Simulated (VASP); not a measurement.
# SnO2 in VASP: notebook

SnO2 is run at these levels: LDA; tasks: single point.

Everything below comes from runs of VASP 6.6.1. Logs are shortened: lines on timing, memory, paths and dates and some standing lists are left out, and cuts for length are marked.

## Step 1: The cell of the first run

The typed cell holds 6 atoms: a = 4.778 Å, b = 4.778 Å, c = 3.206 Å, α = 90.00°, β = 90.00°, γ = 90.00°.

## Step 2: Single point, LDA (12.20 Å³/atom)

INCAR

```
SYSTEM = SnO2
PREC = Accurate ; ENCUT = 600
EDIFF = 1E-6 ; ISMEAR = 0
SIGMA = 0.02 ; LREAL = .False.
LASPH = .True. ; NELM = 120
ALGO = Normal ; ISIF = 2
LWAVE = .False. ; LCHARG = .True.
LELF = .True. ; LVHAR = .True.
NBANDS = 35 ; GGA_COMPAT = .False.
```

KPOINTS

```
regular mesh
0
Gamma
  6 6 8
  0 0 0
```

POSCAR

```
SnO2
1.0
    4.7777962101      0.0000000000      0.0000000000
    0.0000000000      4.7779552945      0.0000000000
    0.0000000000      0.0000000000      3.2055452765
Sn O
2 4
Direct
    0.5000000000      0.5000000000      0.5000000000
    0.0000000000      0.0000000000      0.0000000000
    0.3066244349      0.3066764587      0.0000000000
    0.8066244349      0.1933235413      0.5000000000
    0.1933755651      0.8066764587      0.5000000000
    0.6933755651      0.6933235413      0.0000000000
```

Potentials or basis: VASP PAW LDA potentials, release 64 (Sn_d, O).

Command:

```sh
> cat potpaw_LDA.64/Sn_d/POTCAR potpaw_LDA.64/O/POTCAR > POTCAR
> mpirun -np 1 vasp_std > vasp.out
```

OUTCAR:

```text
SYSTEM = SnO2
   PREC = Accurate
   ENCUT = 600
   EDIFF = 1E-6
   ISMEAR = 0
   LREAL = .False.
   LASPH = .True.
   NELM = 120
   ISIF = 2

 ion  position               nearest neighbor table
   1  0.500  0.500  0.500-   3 2.07   6 2.07   3 2.07   6 2.07   5 2.07   4 2.07   2 3.74   2 3.74
                             2 3.74   2 3.74   2 3.74   2 3.74   2 3.74   2 3.74
   2  0.000  0.000  0.000-   4 2.07   5 2.07   4 2.07   5 2.07   3 2.07   6 2.07   1 3.74   1 3.74
                             1 3.74   1 3.74   1 3.74   1 3.74   1 3.74   1 3.74
   3  0.307  0.307  0.000-   1 2.07   1 2.07   2 2.07
   4  0.807  0.193  0.500-   2 2.07   2 2.07   1 2.07
   5  0.193  0.807  0.500-   2 2.07   2 2.07   1 2.07
   6  0.693  0.693  0.000-   1 2.07   1 2.07   2 2.07

  LATTYP: Found a simple orthorhombic cell.
 ALAT       =     3.2055452765
 B/A-ratio  =     1.4904784672
 C/A-ratio  =     1.4905280950

  Lattice vectors:

 A1 = (   0.0000000000,   0.0000000000,   3.2055452765)
 A2 = (   4.7777962101,   0.0000000000,   0.0000000000)
 A3 = (   0.0000000000,   4.7779552945,   0.0000000000)

Analysis of symmetry for initial positions (statically):
=====================================================================
 Subroutine PRICEL returns:
 Original cell was already a primitive cell.

 Routine SETGRP: Setting up the symmetry group for a
 simple orthorhombic supercell.

 Subroutine GETGRP returns: Found  8 space group operations
 (whereof  4 operations were pure point group operations)
 out of a pool of  8 trial point group operations.

The static configuration has the point symmetry C_2h.
 The point group associated with its full space group is D_2h.

Analysis of symmetry for dynamics (positions and initial velocities):
=====================================================================
 Subroutine PRICEL returns:
 Original cell was already a primitive cell.

 Routine SETGRP: Setting up the symmetry group for a
 simple orthorhombic supercell.

 Subroutine GETGRP returns: Found  8 space group operations
 (whereof  4 operations were pure point group operations)
 out of a pool of  8 trial point group operations.

The dynamic configuration has the point symmetry C_2h.
 The point group associated with its full space group is D_2h.

 Subroutine INISYM returns: Found  8 space group operations
 (whereof  4 operations are pure point group operations),
 and found     1 'primitive' translations

----------------------------------------------------------------------------------------

                                     Primitive cell

  volume of cell :      73.1765

  direct lattice vectors                    reciprocal lattice vectors
     4.777796210  0.000000000  0.000000000     0.209301518  0.000000000  0.000000000
     0.000000000  4.777955294  0.000000000     0.000000000  0.209294549  0.000000000
     0.000000000  0.000000000  3.205545277     0.000000000  0.000000000  0.311959406

  length of vectors
     4.777796210  4.777955294  3.205545277     0.209301518  0.209294549  0.311959406

  position of ions in fractional coordinates (direct lattice)
     0.500000000  0.500000000  0.500000000
     0.000000000  0.000000000  0.000000000
     0.306624435  0.306676459  0.000000000
     0.806624435  0.193323541  0.500000000
     0.193375565  0.806676459  0.500000000
     0.693375565  0.693323541  0.000000000

  ion indices of the primitive-cell ions
   primitive index   ion index
                 1           1
                 2           2
                 3           3
                 4           4
                 5           5
                 6           6

----------------------------------------------------------------------------------------

 KPOINTS: regular mesh

Automatic generation of k-mesh.
 Grid dimensions read from file:
 generate k-points for:    6    6    8

 Generating k-lattice:

  Cartesian coordinates                     Fractional coordinates (reciprocal lattice)
     0.034883586  0.000000000  0.000000000     0.166666667  0.000000000  0.000000000
     0.000000000  0.034882425  0.000000000     0.000000000  0.166666667  0.000000000
     0.000000000  0.000000000  0.038994926     0.000000000  0.000000000  0.125000000

  Length of vectors
     0.034883586  0.034882425  0.038994926

  Shift w.r.t. Gamma in fractional coordinates (k-lattice)
     0.000000000  0.000000000  0.000000000

 Subroutine IBZKPT returns following result:
 ===========================================

 Found     80 irreducible k-points:

 Following reciprocal coordinates:
            Coordinates               Weight
  0.000000  0.000000  0.000000      1.000000
  0.166667  0.000000  0.000000      2.000000
  0.333333  0.000000  0.000000      2.000000
  0.500000  0.000000  0.000000      1.000000
  0.000000  0.166667  0.000000      2.000000
  0.166667  0.166667  0.000000      4.000000
[... 16 lines left out ...]
  0.333333  0.166667  0.125000      8.000000
  0.500000  0.166667  0.125000      4.000000
 [... further k-points ...]
   k-points           NKPTS =     80   k-points in BZ     NKDIM =     80   number of bands    NBANDS=     35
   number of dos      NEDOS =    301   number of ions     NIONS =      6
   total plane-waves  NPLWV =  44800
   dimension x,y,z NGX =    40 NGY =   40 NGZ =   28
   dimension x,y,z NGXF=    80 NGYF=   80 NGZF=   56
   ions per type =               2   4
   NGX,Y,Z   is equivalent  to a cutoff of  13.92, 13.92, 14.52 a.u.
   NGXF,Y,Z  is equivalent  to a cutoff of  27.84, 27.84, 29.04 a.u.
 SYSTEM =  SnO2
   PREC   = accura    normal or accurate (medium, high low for compatibility)
   ISTART =      0    job   : 0-new  1-cont  2-samecut
   ICHARG =      2    charge: 1-file 2-atom 10-const
   ISPIN  =      1    spin polarized calculation?
   LNONCOLLINEAR =      F non collinear calculations
   LSORBIT =      F    spin-orbit coupling
   LASPH  =      T    aspherical Exc in radial PAW
   ENCUT  =  600.0 eV  44.10 Ry    6.64 a.u.   9.54  9.54  6.40*2*pi/ulx,y,z
   NELM   =    120;   NELMIN=  2; NELMDL= -5     # of ELM steps
   EDIFF  = 0.1E-05   stopping-criterion for ELM
   LREAL  =      F    real-space projection
   EDIFFG = 0.1E-04   stopping-criterion for IOM
   NSW    =      0    number of steps for IOM
   IBRION =     -1    ionic relax: 0-MD 1-quasi-New 2-CG
   NFREE  =      0    steps in history (QN), initial steepest desc. (CG)
   ISIF   =      2    stress and relaxation
   ISYM   =      2    0-nonsym 1-usesym 2-fastsym
   POTIM  = 0.5000    time-step for ionic-motion
   TEBEG  =    0.0;   TEEND  =   0.0 temperature during run
   PSTRESS=    0.0 pullay stress
   NELECT =      52.0000    total number of electrons
   NUPDOWN=      -1.0000    fix difference up-down
   EMIN   =  10.00;   EMAX   =-10.00  energy-range for DOS
   EFERMI =   0.00;   METHOD = LEGACY
   ISMEAR =     0;   SIGMA  =   0.02  broadening in eV -4-tet -1-fermi 0-gaus
   EFERMI_NEDOS =   21; number of points for ismear=-14 and -15
   IALGO  =     38    algorithm
   IMIX   =      4    mixing-type and parameters
     AMIX     =   0.40;   BMIX     =  1.00
     AMIX_MAG =   1.60;   BMIX_MAG =  1.00
  volume/ion in A,a.u.               =      12.20        82.30
  Fermi-wavevector in a.u.,A,eV,Ry     =   1.460894  2.760690 29.037712  2.134212
  Thomas-Fermi vector in A             =   2.577290
   LORBIT       =      0    0 simple, 1 ext, 2 COOP (PROOUT), +10 PAW based schemes
   GGA     = CA    functional components
   LHFCALC =     F    Hartree Fock is set to
   AEXX    =    0.0000 exact exchange contribution
   IVDW    =     0    specifies the selected vdW correction
   LEPSILON=     F    determine dielectric tensor
   LRPA    =     F    only Hartree local field effects (RPA)
 non-spin polarized calculation
 Gauss-broadening in eV      SIGMA  =   0.02
  energy-cutoff  :      600.00
  volume of cell :       73.18
 maximum number of plane-waves:      2469
 NGX is ok and might be reduce to    40

 number of electron      52.0000008 magnetization

 Free energy of the ion-electron system (eV)
  ---------------------------------------------------
  ext. energy  EPLUGINS =         0.00000000
  ---------------------------------------------------
  free energy    TOTEN  =       -42.27002986 eV

  energy without entropy =      -42.27002986  energy(sigma->0) =      -42.27002986

 E-fermi :   5.6992     XC(G=0): -11.6803

 val. band max:        5.5972536743   @ k =   0.0000   0.0000   0.0000
 cond. band min:       6.5032295122   @ k =   0.0000   0.0000   0.0000
 fundamental gap:      0.9059758379
 Fermi energy:         5.6991841288

 k-point     1 :       0.0000    0.0000    0.0000
  band No.  band energies     occupation
      1     -15.3742      2.00000
      2     -14.6730      2.00000
      3     -14.4206      2.00000
      4     -14.4023      2.00000
      5     -14.4023      2.00000
      6     -14.3114      2.00000
[... 27 lines left out ...]
     34      17.1617      0.00000
     35      17.7511      0.00000

 k-point     2 :       0.1667    0.0000    0.0000
  band No.  band energies     occupation
      1     -15.3347      2.00000
      2     -14.7173      2.00000
      3     -14.4196      2.00000
      4     -14.4006      2.00000
      5     -14.4005      2.00000
      6     -14.3434      2.00000
[... 27 lines left out ...]
     34      17.1881      0.00000
     35      17.7142      0.00000

 k-point     3 :       0.3333    0.0000    0.0000
  band No.  band energies     occupation
      1     -15.2206      2.00000
      2     -14.8573      2.00000
      3     -14.4162      2.00000
      4     -14.3970      2.00000
      5     -14.3969      2.00000
      6     -14.3879      2.00000
[... 27 lines left out ...]
     34      17.3875      0.00000
     35      17.6760      0.00000
[... 723 lines left out ...]
 k-point    23 :       0.3333    0.1667    0.1250
  band No.  band energies     occupation
      1     -15.1545      2.00000
      2     -14.8652      2.00000
      3     -14.5366      2.00000
      4     -14.5269      2.00000
      5     -14.3755      2.00000
      6     -14.3363      2.00000
[... 27 lines left out ...]
     34      17.4542      0.00000
     35      17.6080      0.00000

 k-point    24 :       0.5000    0.1667    0.1250
  band No.  band energies     occupation
      1     -15.0224      2.00000
      2     -15.0224      2.00000
      3     -14.5325      2.00000
      4     -14.5325      2.00000
      5     -14.3568      2.00000
      6     -14.3568      2.00000
[... 27 lines left out ...]
     34      17.5114      0.00000
     35      17.6569      0.00000

 [... further k-points ...]

------------------------ aborting loop because EDIFF is reached ----------------------------------------

  FORCE on cell =-STRESS in cart. coord.  units (eV):
  Direction    XX          YY          ZZ          XY          YZ          ZX
  --------------------------------------------------------------------------------------
  -------------------------------------------------------------------------------------
  Total       -2.1421085     -2.1425411     -1.9324908      0.0000000      0.0000000      0.0000000
  in kB      -46.9008193    -46.9102899    -42.3113026      0.0000000      0.0000000      0.0000000
  external PRESSURE =     -45.3741373 kB  Pullay stress =       0.0000000 kB

 VOLUME and BASIS-vectors are now :
 -----------------------------------------------------------------------------
  energy-cutoff  :      600.00
  volume of cell :       73.18
      direct lattice vectors                 reciprocal lattice vectors
     4.777796210  0.000000000  0.000000000     0.209301518  0.000000000  0.000000000
     0.000000000  4.777955294  0.000000000     0.000000000  0.209294549  0.000000000
     0.000000000  0.000000000  3.205545277     0.000000000  0.000000000  0.311959406

 POSITION                                       TOTAL-FORCE (eV/Angst)
 -----------------------------------------------------------------------------------
      2.38890      2.38898      1.60277         0.000000      0.000000      0.000000
      0.00000      0.00000      0.00000         0.000000      0.000000      0.000000
      1.46499      1.46529      0.00000        -0.021129     -0.021314      0.000000
      3.85389      0.92369      1.60277        -0.021129      0.021314      0.000000
      0.92391      3.85426      1.60277         0.021129     -0.021314      0.000000
      3.31281      3.31267      0.00000         0.021129      0.021314      0.000000
 -----------------------------------------------------------------------------------
    total drift:                                0.000000      0.000000     -0.000000

  FREE ENERGIE OF THE ION-ELECTRON SYSTEM (eV)
  ---------------------------------------------------
  free  energy   TOTEN  =       -42.2700298597 eV

  energy  without entropy=      -42.2700298597  energy(sigma->0) =      -42.27002986
```

It took 5.5 min on 1 thread of Oxide Virtual Turin-like, shared host; peak memory 0.27 GiB.

What came out:

```
Free energy            : -42.2700 eV
Pressure               : -4.5 GPa
Largest force          : 0.030 eV/Å
Band gap on the k mesh : 0.91 eV
```

Forces in eV/Å, atoms in the order of the input:
```
Sn   0.000  0.000  0.000
Sn   0.000  0.000  0.000
O   -0.021 -0.021  0.000
O   -0.021  0.021  0.000
O    0.021 -0.021  0.000
O    0.021  0.021  0.000
```

Stress tensor (GPa, compression positive):
```
-4.69  0.00  0.00
 0.00 -4.69  0.00
 0.00  0.00 -4.23
```

Caveat: the cell stands under tension; spin-orbit coupling is left out, which moves the levels of the heavy elements.

## Step 3: Single point, LDA (12.55 Å³/atom)

This run uses another cell than the first one, of 12.55 Å³/atom.

INCAR

```
SYSTEM = SnO2
ALGO = Normal
EDIFF = 1E-6
ENCUT = 600
GGA_COMPAT = .False.
ISIF = 2
ISMEAR = 0
LASPH = .True.
LCHARG = .True.
LELF = .True.
LREAL = .False.
LVHAR = .True.
LWAVE = .False.
NBANDS = 35
NELM = 120
PREC = Accurate
SIGMA = 0.02
```

KPOINTS

```
k-points
0
Gamma
  6 6 8
  0 0 0
```

POSCAR

```
SnO2
1.0
    4.8366439161      0.0000000000      0.0000000000
    0.0000000000      4.8366649069      0.0000000000
    0.0000000000      0.0000000000      3.2192162028
Sn O
2 4
Direct
    0.5000000000      0.5000000000      0.5000000000
    0.0000000000      0.0000000000      0.0000000000
    0.3073986951      0.3074140361      0.0000000000
    0.8073986951      0.1925859639      0.5000000000
    0.1926013049      0.8074140361      0.5000000000
    0.6926013049      0.6925859639      0.0000000000
```

Potentials or basis: VASP PAW LDA potentials, release 64 (Sn_d, O).

Command:

```sh
> cat potpaw_LDA.64/Sn_d/POTCAR potpaw_LDA.64/O/POTCAR > POTCAR
> mpirun -np 1 vasp_std > vasp.out
```

It took 5.2 min on 1 thread of Oxide Virtual Turin-like, shared host; peak memory 0.28 GiB.

Results (log left out):

| Item | Value |
| --- | --- |
| Free energy | -42.1807 eV |
| Pressure | -9.2 GPa |
| Largest force | 0.034 eV/Å |
| Band gap on the k mesh | 0.63 eV |

Forces on the atoms (eV/Å):
```
Sn   0.000  0.000  0.000
Sn   0.000  0.000  0.000
O   -0.024 -0.024  0.000
O   -0.024  0.024  0.000
O    0.024 -0.024  0.000
O    0.024  0.024  0.000
```

Stress tensor (GPa, compression positive):
```
-9.39  0.00  0.00
 0.00 -9.38  0.00
 0.00  0.00 -8.90
```

Levels at points of the mesh, in eV from the valence-band top:
```csv
k point,band 24,band 25,band 26,band 27,band 28,band 29
"(0.00, 0.00, 0.00)",-0.77,-0.77,0.00,0.63,5.53,5.89
"(0.50, 0.00, 0.00)",-1.23,-0.64,-0.64,3.78,3.78,6.60
"(0.00, 0.50, 0.00)",-1.23,-0.64,-0.64,3.78,3.78,6.60
"(0.50, 0.50, 0.00)",-1.34,-0.88,-0.88,4.15,4.15,6.97
"(0.00, 0.00, 0.50)",-1.57,-1.21,-1.21,5.47,5.47,9.11
"(0.50, 0.00, 0.50)",-1.05,-0.79,-0.79,5.72,5.72,7.36
"(0.00, 0.50, 0.50)",-1.05,-0.79,-0.79,5.72,5.72,7.36
"(0.50, 0.50, 0.50)",-0.96,-0.80,-0.80,4.23,4.23,8.30
```

Caveat: the cell stands under tension; semilocal functionals underestimate gaps, and a narrow one can read as zero; spin-orbit coupling is left out, which moves the levels of the heavy elements.

## Step 4: Single point, LDA (12.91 Å³/atom)

This run uses another cell than the first one, of 12.91 Å³/atom.

INCAR

```
  PREC = Accurate
  ENCUT = 600
  EDIFF = 1E-6
  ISMEAR = 0
  SIGMA = 0.02
  LREAL = False
  LASPH = True
  NELM = 120
  ALGO = Normal
  ISIF = 2
  LWAVE = False
  LCHARG = False
  NBANDS = 35
  GGA_COMPAT = False
```

KPOINTS

```
Automatic mesh
0
Gamma
  6 6 8
```

POSCAR

```
SnO2
1.0
    4.8964281163      0.0000000000      0.0000000000
    0.0000000000      4.8964314784      0.0000000000
    0.0000000000      0.0000000000      3.2299948346
Sn O
2 4
Direct
    0.5000000000      0.5000000000      0.5000000000
    0.0000000000      0.0000000000      0.0000000000
    0.3083803615      0.3083821500      0.0000000000
    0.8083803615      0.1916178500      0.5000000000
    0.1916196385      0.8083821500      0.5000000000
    0.6916196385      0.6916178500      0.0000000000
```

Command:

```sh
> cat potpaw_LDA.64/Sn_d/POTCAR potpaw_LDA.64/O/POTCAR > POTCAR
> mpirun -np 1 vasp_std > vasp.out
```

Run time: 3.4 min. Hardware: 1 thread of Oxide Virtual Turin-like, shared host; peak memory 0.21 GiB.

Results (log left out):

| Property | Result |
| --- | --- |
| Free energy | -42.0344 eV |
| Pressure | -13.0 GPa |
| Largest force | 0.039 eV/Å |
| Band gap on the k mesh | 0.40 eV |

Forces in eV/Å, atoms in the order of the input:
```
Sn   0.000  0.000  0.000
Sn   0.000  0.000  0.000
O   -0.028 -0.028  0.000
O   -0.028  0.028  0.000
O    0.028 -0.028  0.000
O    0.028  0.028  0.000
```

Stress tensor (GPa, compression positive):
```
-13.18   0.00   0.00
  0.00 -13.18   0.00
  0.00   0.00 -12.66
```

Levels at points of the mesh, in eV from the valence-band top:
```
           k point  band 22  band 23  band 24  band 25  band 26  band 27  band 28  band 29  band 30  band 31
(0.00, 0.00, 0.00)    -1.26    -1.26    -0.76    -0.76     0.00     0.40     5.32     5.81     5.81     9.74
(0.50, 0.00, 0.00)    -1.88    -1.22    -1.22    -0.63    -0.63     3.52     3.52     6.50     6.50     9.74
(0.50, 0.50, 0.00)    -1.82    -1.32    -1.32    -0.87    -0.87     3.88     3.88     6.82     6.82     9.82
(0.00, 0.00, 0.50)    -2.57    -1.49    -1.49    -1.18    -1.18     5.20     5.20     8.91     8.91     9.71
(0.50, 0.00, 0.50)    -1.66    -1.01    -1.01    -0.81    -0.81     5.43     5.43     7.10     7.10    10.23
(0.50, 0.50, 0.50)    -2.52    -0.95    -0.95    -0.78    -0.78     4.03     4.03     8.11     8.11    10.17
```

Caveat: the cell stands under tension; semilocal functionals underestimate gaps, and a narrow one can read as zero; spin-orbit coupling is left out, which moves the levels of the heavy elements.

## Step 5: Summary

| cell | gap on the mesh (eV) | pressure (GPa) | largest force (eV/Å) |
| --- | --- | --- | --- |
| a = 4.778, b = 4.778, c = 3.206 Å, 6 atoms, atomic positions A | 0.91 | -4.5 | 0.03 |
| a = 4.837, b = 4.837, c = 3.219 Å, 6 atoms, atomic positions B | 0.63 | -9.2 | 0.03 |
| a = 4.896, b = 4.896, c = 3.230 Å, 6 atoms, atomic positions C | 0.40 | -13.0 | 0.04 |

Alike in all rows: task single point; level LDA; potentials or basis VASP PAW LDA potentials, release 64 (Sn_d, O); no spin polarisation; k mesh 6 × 6 × 8; cutoff (eV) 600; smearing gaussian 0.02 eV.

Caveats: the cell stands under tension; spin-orbit coupling is left out, which moves the levels of the heavy elements; semilocal functionals underestimate gaps, and a narrow one can read as zero (at least some runs).

Absolute energies hang on the potentials; compare differences alone.
